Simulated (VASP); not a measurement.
# B (P6_3mc) in VASP: further runs

The runs below take B through single point, relaxation of cell and atoms, with PBE.

Everything below comes from runs of VASP 6.6.1. Logs are shortened: lines on timing, memory, paths and dates and some standing lists are left out, and cuts for length are marked.

## 1. The cell of the first run

Symmetry: P6_3mc, No. 186, hexagonal system. Conventional cell: a = 2.709 Å, b = 2.709 Å, c = 7.270 Å, α = 90.00°, β = 90.00°, γ = 120.00°. B (site symmetry 3m) has 6 B at 1.81 Å within 2.4 Å. B (site symmetry 3m) has 9 B at 1.81 to 2.40 Å within 2.4 Å. B (site symmetry 3m) has 9 B at 1.81 to 2.40 Å within 2.4 Å.

## 2. Single point, PBE

File INCAR:

```
SYSTEM = B
  ALGO = Normal
  EDIFF = 1E-6
  ENCUT = 500
  GGA = PE
  GGA_COMPAT = .False.
  ISIF = 2
  ISMEAR = 0
  LASPH = .True.
  LCHARG = .False.
  LREAL = .False.
  LWAVE = .False.
  NBANDS = 18
  NELM = 120
  PREC = Accurate
  SIGMA = 0.1
```

File KPOINTS:

```
k-points
0
Gamma
  6 6 4
  0 0 0
```

File POSCAR:

```
B
1.0
    2.7088877300      0.0000000000      0.0000000000
   -1.3544438700      2.3459655900      0.0000000000
    0.0000000000      0.0000000000      7.2703049700
B
6
Direct
    0.3333333300      0.6666666700      0.0000000000
    0.6666666700      0.3333333300      0.5000000000
    0.3333333300      0.6666666700      0.3750000000
    0.6666666700      0.3333333300      0.8750000000
    0.0000000000      0.0000000000      0.6250000000
    0.0000000000      0.0000000000      0.1250000000
```

Potentials or basis: VASP PAW PBE potentials, release 64 (B).

The run is started by

```bash
$ cat potpaw_PBE.64/B/POTCAR > POTCAR
$ mpirun -np 1 vasp_std > vasp.out
```

OUTCAR:

```text
SYSTEM = B
   EDIFF = 1E-6
   ENCUT = 500
   GGA = PE
   ISIF = 2
   ISMEAR = 0
   LASPH = .True.
   LREAL = .False.
   NELM = 120
   PREC = Accurate

 ion  position               nearest neighbor table
   1  0.333  0.667  0.000-   4 1.81   4 1.81   6 1.81   6 1.81   6 1.81   4 1.81
   2  0.667  0.333  0.500-   3 1.81   3 1.81   5 1.81   5 1.81   5 1.81   3 1.81
   3  0.333  0.667  0.375-   2 1.81   2 1.81   2 1.81
   4  0.667  0.333  0.875-   1 1.81   1 1.81   1 1.81
   5  0.000  0.000  0.625-   2 1.81   2 1.81   2 1.81
   6  0.000  0.000  0.125-   1 1.81   1 1.81   1 1.81

  LATTYP: Found a hexagonal cell.
 ALAT       =     2.7088877300
 C/A-ratio  =     2.6838709074

  Lattice vectors:

 A1 = (   2.7088877300,   0.0000000000,   0.0000000000)
 A2 = (  -1.3544438700,   2.3459655900,   0.0000000000)
 A3 = (   0.0000000000,   0.0000000000,   7.2703049700)

Analysis of symmetry for initial positions (statically):
=====================================================================
 Subroutine PRICEL returns:
 Original cell was already a primitive cell.

 Routine SETGRP: Setting up the symmetry group for a
 hexagonal supercell.

 Subroutine GETGRP returns: Found 12 space group operations
 (whereof  6 operations were pure point group operations)
 out of a pool of 24 trial point group operations.

The static configuration has the point symmetry C_3v.
 The point group associated with its full space group is C_6v.

Analysis of symmetry for dynamics (positions and initial velocities):
=====================================================================
 Subroutine PRICEL returns:
 Original cell was already a primitive cell.

 Routine SETGRP: Setting up the symmetry group for a
 hexagonal supercell.

 Subroutine GETGRP returns: Found 12 space group operations
 (whereof  6 operations were pure point group operations)
 out of a pool of 24 trial point group operations.

The dynamic configuration has the point symmetry C_3v.
 The point group associated with its full space group is C_6v.

 Subroutine INISYM returns: Found 12 space group operations
 (whereof  6 operations are pure point group operations),
 and found     1 'primitive' translations

----------------------------------------------------------------------------------------

                                     Primitive cell

  volume of cell :      46.2025

  direct lattice vectors                    reciprocal lattice vectors
     2.708887730  0.000000000  0.000000000     0.369155203  0.213131857  0.000000000
    -1.354443870  2.345965590  0.000000000     0.000000000  0.426263712  0.000000000
     0.000000000  0.000000000  7.270304970     0.000000000  0.000000000  0.137545812

  length of vectors
     2.708887730  2.708887732  7.270304970     0.426263712  0.426263712  0.137545812

  position of ions in fractional coordinates (direct lattice)
     0.333333330  0.666666670  0.000000000
     0.666666670  0.333333330  0.500000000
     0.333333330  0.666666670  0.375000000
     0.666666670  0.333333330  0.875000000
     0.000000000  0.000000000  0.625000000
     0.000000000  0.000000000  0.125000000

  ion indices of the primitive-cell ions
   primitive index   ion index
                 1           1
                 2           2
                 3           3
                 4           4
                 5           5
                 6           6

----------------------------------------------------------------------------------------

 KPOINTS: k-points

Automatic generation of k-mesh.
 Grid dimensions read from file:
 generate k-points for:    6    6    4

 Generating k-lattice:

  Cartesian coordinates                     Fractional coordinates (reciprocal lattice)
     0.061525867  0.035521976  0.000000000     0.166666667 -0.000000000  0.000000000
     0.000000000  0.071043952  0.000000000     0.000000000  0.166666667  0.000000000
     0.000000000  0.000000000  0.034386453     0.000000000  0.000000000  0.250000000

  Length of vectors
     0.071043952  0.071043952  0.034386453

  Shift w.r.t. Gamma in fractional coordinates (k-lattice)
     0.000000000  0.000000000  0.000000000

 Subroutine IBZKPT returns following result:
 ===========================================

 Found     21 irreducible k-points:

 Following reciprocal coordinates:
            Coordinates               Weight
  0.000000  0.000000  0.000000      1.000000
  0.166667 -0.000000  0.000000      6.000000
  0.333333 -0.000000  0.000000      6.000000
  0.500000  0.000000  0.000000      3.000000
  0.166667  0.166667  0.000000      6.000000
  0.333333  0.166667  0.000000     12.000000
[... 13 lines left out ...]
  0.333333  0.166667  0.500000     12.000000
  0.333333  0.333333  0.500000      2.000000
   k-points           NKPTS =     21   k-points in BZ     NKDIM =     21   number of bands    NBANDS=     18
   number of dos      NEDOS =    301   number of ions     NIONS =      6
   total plane-waves  NPLWV =  21600
   dimension x,y,z NGX =    20 NGY =   20 NGZ =   54
   dimension x,y,z NGXF=    40 NGYF=   40 NGZF=  108
   ions per type =               6
   NGX,Y,Z   is equivalent  to a cutoff of  12.27, 12.27, 12.35 a.u.
   NGXF,Y,Z  is equivalent  to a cutoff of  24.55, 24.55, 24.70 a.u.
 SYSTEM =  B
   PREC   = accura    normal or accurate (medium, high low for compatibility)
   ISTART =      0    job   : 0-new  1-cont  2-samecut
   ICHARG =      2    charge: 1-file 2-atom 10-const
   ISPIN  =      1    spin polarized calculation?
   LNONCOLLINEAR =      F non collinear calculations
   LSORBIT =      F    spin-orbit coupling
   LASPH  =      T    aspherical Exc in radial PAW
   ENCUT  =  500.0 eV  36.75 Ry    6.06 a.u.   4.94  4.94 13.26*2*pi/ulx,y,z
   NELM   =    120;   NELMIN=  2; NELMDL= -5     # of ELM steps
   EDIFF  = 0.1E-05   stopping-criterion for ELM
   LREAL  =      F    real-space projection
   EDIFFG = 0.1E-04   stopping-criterion for IOM
   NSW    =      0    number of steps for IOM
   IBRION =     -1    ionic relax: 0-MD 1-quasi-New 2-CG
   NFREE  =      0    steps in history (QN), initial steepest desc. (CG)
   ISIF   =      2    stress and relaxation
   ISYM   =      2    0-nonsym 1-usesym 2-fastsym
   POTIM  = 0.5000    time-step for ionic-motion
   TEBEG  =    0.0;   TEEND  =   0.0 temperature during run
   PSTRESS=    0.0 pullay stress
   NELECT =      18.0000    total number of electrons
   NUPDOWN=      -1.0000    fix difference up-down
   EMIN   =  10.00;   EMAX   =-10.00  energy-range for DOS
   EFERMI =   0.00;   METHOD = LEGACY
   ISMEAR =     0;   SIGMA  =   0.10  broadening in eV -4-tet -1-fermi 0-gaus
   EFERMI_NEDOS =   21; number of points for ismear=-14 and -15
   IALGO  =     38    algorithm
   IMIX   =      4    mixing-type and parameters
     AMIX     =   0.40;   BMIX     =  1.00
     AMIX_MAG =   1.60;   BMIX_MAG =  1.00
  volume/ion in A,a.u.               =       7.70        51.96
  Fermi-wavevector in a.u.,A,eV,Ry     =   1.195668  2.259485 19.451185  1.429622
  Thomas-Fermi vector in A             =   2.331628
   LORBIT       =      0    0 simple, 1 ext, 2 COOP (PROOUT), +10 PAW based schemes
   GGA     = PE    functional components
   LHFCALC =     F    Hartree Fock is set to
   AEXX    =    0.0000 exact exchange contribution
   IVDW    =     0    specifies the selected vdW correction
   LEPSILON=     F    determine dielectric tensor
   LRPA    =     F    only Hartree local field effects (RPA)
 non-spin polarized calculation
 Gauss-broadening in eV      SIGMA  =   0.10
  energy-cutoff  :      500.00
  volume of cell :       46.20
 maximum number of plane-waves:      1203
 NGX is ok and might be reduce to    20
   NGX =  9   NGY =  9   NGZ = 27

 number of electron      18.0000000 magnetization

 Free energy of the ion-electron system (eV)
  ---------------------------------------------------
  ext. energy  EPLUGINS =         0.00000000
  ---------------------------------------------------
  free energy    TOTEN  =       -32.60987409 eV

  energy without entropy =      -32.60063151  energy(sigma->0) =      -32.60525280

 E-fermi :   5.8235     XC(G=0): -11.6839

 val. band max:        5.8218231899   @ k =   0.3333   0.3333   0.2500
 cond. band min:       5.9553477126   @ k =   0.3333  -0.0000   0.5000
 fundamental gap:      0.1335245227
 Fermi energy:         5.8235070005

 k-point     1 :       0.0000    0.0000    0.0000
  band No.  band energies     occupation
      1      -9.2588      2.00000
      2      -8.0949      2.00000
      3      -5.0620      2.00000
      4       0.4645      2.00000
      5       0.6098      2.00000
      6       8.2654      0.00000
[... 10 lines left out ...]
     17      15.9489      0.00000
     18      15.9489      0.00000

 k-point     2 :       0.1667   -0.0000    0.0000
  band No.  band energies     occupation
      1      -8.6560      2.00000
      2      -7.5096      2.00000
      3      -4.4379      2.00000
      4       0.9627      2.00000
      5       1.1907      2.00000
      6       4.8931      2.00000
[... 10 lines left out ...]
     17      15.4490      0.00000
     18      16.5925      0.00000

 k-point     3 :       0.3333   -0.0000    0.0000
  band No.  band energies     occupation
      1      -6.8544      2.00000
      2      -5.7619      2.00000
      3      -2.5988      2.00000
      4       0.1535      2.00000
      5       0.9524      2.00000
      6       2.1894      2.00000
[... 10 lines left out ...]
     17      14.3845      0.00000
     18      15.0662      0.00000

 k-point     4 :       0.5000    0.0000    0.0000
  band No.  band energies     occupation
      1      -3.9628      2.00000
      2      -3.8476      2.00000
      3      -3.0011      2.00000
      4      -2.7112      2.00000
      5       0.1424      2.00000
      6       0.6208      2.00000
[... 312 lines left out ...]
      4      -1.4513      2.00000
      5       2.9948      2.00000
      6       2.9948      2.00000
[... 10 lines left out ...]
     17      16.4642      0.00000
     18      16.4642      0.00000

 k-point    20 :       0.3333    0.1667    0.5000
  band No.  band energies     occupation
      1      -4.6540      2.00000
      2      -4.6540      2.00000
      3      -1.1964      2.00000
      4      -1.1964      2.00000
      5       0.7794      2.00000
      6       0.7794      2.00000
[... 10 lines left out ...]
     17      16.3489      0.00000
     18      16.3489      0.00000

 k-point    21 :       0.3333    0.3333    0.5000
  band No.  band energies     occupation
      1      -1.8541      2.00000
      2      -1.8541      2.00000
      3      -1.8459      2.00000
      4      -1.8459      2.00000
      5      -1.5901      2.00000
      6      -1.5901      2.00000
[... 10 lines left out ...]
     17      17.1210      0.00000
     18      17.1210      0.00000

------------------------ aborting loop because EDIFF is reached ----------------------------------------

  FORCE on cell =-STRESS in cart. coord.  units (eV):
  Direction    XX          YY          ZZ          XY          YZ          ZX
  --------------------------------------------------------------------------------------
  -------------------------------------------------------------------------------------
  Total        1.8147095      1.8147095    -12.1718280     -0.0000000      0.0000000      0.0000000
  in kB       62.9292294     62.9292293   -422.0861650     -0.0000001      0.0000000      0.0000000
  external PRESSURE =     -98.7425688 kB  Pullay stress =       0.0000000 kB

 VOLUME and BASIS-vectors are now :
 -----------------------------------------------------------------------------
  energy-cutoff  :      500.00
  volume of cell :       46.20
      direct lattice vectors                 reciprocal lattice vectors
     2.708887730  0.000000000  0.000000000     0.369155203  0.213131857  0.000000000
    -1.354443870  2.345965590  0.000000000     0.000000000  0.426263712  0.000000000
     0.000000000  0.000000000  7.270304970     0.000000000  0.000000000  0.137545812

 POSITION                                       TOTAL-FORCE (eV/Angst)
 -----------------------------------------------------------------------------------
     -0.00000      1.56398      0.00000        -0.000000      0.000000      0.116474
      1.35444      0.78199      3.63515         0.000000      0.000000      0.116474
     -0.00000      1.56398      2.72636         0.000000      0.000000      0.650792
      1.35444      0.78199      6.36152         0.000000     -0.000000      0.650792
      0.00000      0.00000      4.54394        -0.000000      0.000000     -0.767266
      0.00000      0.00000      0.90879         0.000000      0.000000     -0.767266
 -----------------------------------------------------------------------------------
    total drift:                               -0.000000     -0.000000     -0.000332

  FREE ENERGIE OF THE ION-ELECTRON SYSTEM (eV)
  ---------------------------------------------------
  free  energy   TOTEN  =       -32.6098740930 eV

  energy  without entropy=      -32.6006315057  energy(sigma->0) =      -32.60525280
```

Run time: 21 s. Hardware: 1 thread of Intel Xeon 8259CL, shared host; peak memory 0.15 GiB.

Results:

| Quantity | Value |
| --- | --- |
| Free energy | -32.6099 eV |
| Pressure | -9.9 GPa |
| Largest force | 0.767 eV/Å |
| Band gap on the k mesh | zero (bands 9 and 10 overlap by 4.43 eV) |

Forces on the atoms (eV/Å):
```
B    0.000  0.000  0.116
B    0.000  0.000  0.116
B    0.000  0.000  0.651
B    0.000  0.000  0.651
B    0.000  0.000 -0.767
B    0.000  0.000 -0.767
```

Stress tensor (GPa, compression positive):
```
  6.29   0.00   0.00
  0.00   6.29   0.00
  0.00   0.00 -42.21
```

Caveat: the k points lie up to 0.45 Å⁻¹ apart, too coarse for converged energies and pressures of a metal.

## 3. Relaxation of cell and atoms, PBE

File INCAR:

```
ALGO     = Normal         # electronic algorithm
EDIFF    = 1E-7           # SCF threshold, eV
EDIFFG   = -0.04          # ionic threshold
ENCUT    = 500            # plane-wave cutoff, eV
GGA      = PE             # functional
GGA_COMPAT= F            
IBRION   = 2              # ionic algorithm
ISIF     = 3              # what is computed and relaxed
ISMEAR   = 0              # smearing method
LASPH    = T              # aspherical terms in the spheres
LCHARG   = F              # write CHGCAR
LREAL    = F              # projectors in reciprocal space
LWAVE    = F              # write WAVECAR
NELM     = 120            # most SCF steps
NELMIN   = 4            
NSW      = 90             # ionic steps
PREC     = Accurate       # precision mode
SIGMA    = 0.1            # smearing width, eV
```

File KPOINTS:

```
k-points
0
Gamma
  6 6 4
```

POSCAR is that of step 2.

Potentials or basis: VASP PAW PBE potentials, release 64 (B).

The run is started by

```bash
$ cat potpaw_PBE.64/B/POTCAR > POTCAR
$ mpirun -np 1 vasp_std > vasp.out
```

Wall time 6.7 min (1 thread of Intel Xeon 8259CL, shared host); peak memory 0.15 GiB.

The run converged. Its results:

```yaml
Free_energy: -37.7631 eV
Relaxed_volume: 6.87 Å³/atom
Relaxed_cell: a = 2.975 Å, b = 2.975 Å, c = 5.375 Å, α = 90.00°, β = 90.00°, γ = 120.00°
Space_group_after_relaxing_to_0.1_Å: P6_3/mmc (No. 194)
Pressure_after_relaxing: 0.2 GPa
Largest_force_after_relaxing: 0.023 eV/Å
Band_gap_on_the_k_mesh: zero (bands 9 and 10 overlap by 2.32 eV)
```

Forces on the atoms (eV/Å):
```
B    0.000  0.000 -0.007
B    0.000  0.000 -0.007
B    0.000  0.000  0.023
B    0.000  0.000  0.023
B    0.000  0.000 -0.016
B    0.000  0.000 -0.016
```

Stress tensor (GPa, compression positive):
```
0.04 0.00 0.00
0.00 0.04 0.00
0.00 0.00 0.51
```

Final structure:
```xyz
6
Lattice="2.9753 0.0000 0.0000 -1.4876 2.5766 0.0000 0.0000 0.0000 5.3746" Properties=species:S:1:pos:R:3 pbc="T T T"
B     0.0000    1.7178    0.5008
B     1.4876    0.8589    3.1881
B     0.0000    1.7178    2.1822
B     1.4876    0.8589    4.8695
B     0.0000    0.0000    2.6916
B     0.0000    0.0000    0.0043
```

Levels at points of the mesh, in eV from the Fermi level:
| k point | band 5 | band 6 | band 7 | band 8 | band 9 | band 10 | band 11 | band 12 | band 13 |
| --- | --- | --- | --- | --- | --- | --- | --- | --- | --- |
| (0.00, 0.00, 0.00) | -2.28 | -2.28 | -1.35 | -1.35 | -0.65 | -0.65 | 0.45 | 1.20 | 1.20 |
| (0.50, 0.00, 0.00) | -6.72 | -6.65 | -6.63 | -4.86 | -0.50 | 0.86 | 2.33 | 3.01 | 3.15 |
| (0.00, 0.00, 0.50) | -1.81 | -1.81 | -1.81 | -1.81 | 0.07 | 0.07 | 0.07 | 0.07 | 4.10 |
| (0.50, 0.00, 0.50) | -5.94 | -5.94 | -4.82 | -4.82 | -1.29 | -1.29 | 2.00 | 2.00 | 6.00 |

Caveat: the k points lie up to 0.41 Å⁻¹ apart in the final cell, too coarse for converged energies and pressures of a metal; a cell axis changed by over 15 % at a fixed basis, so the end point is rough.

The gap in the log of VASP goes by the Fermi energy; the results here count the filled bands.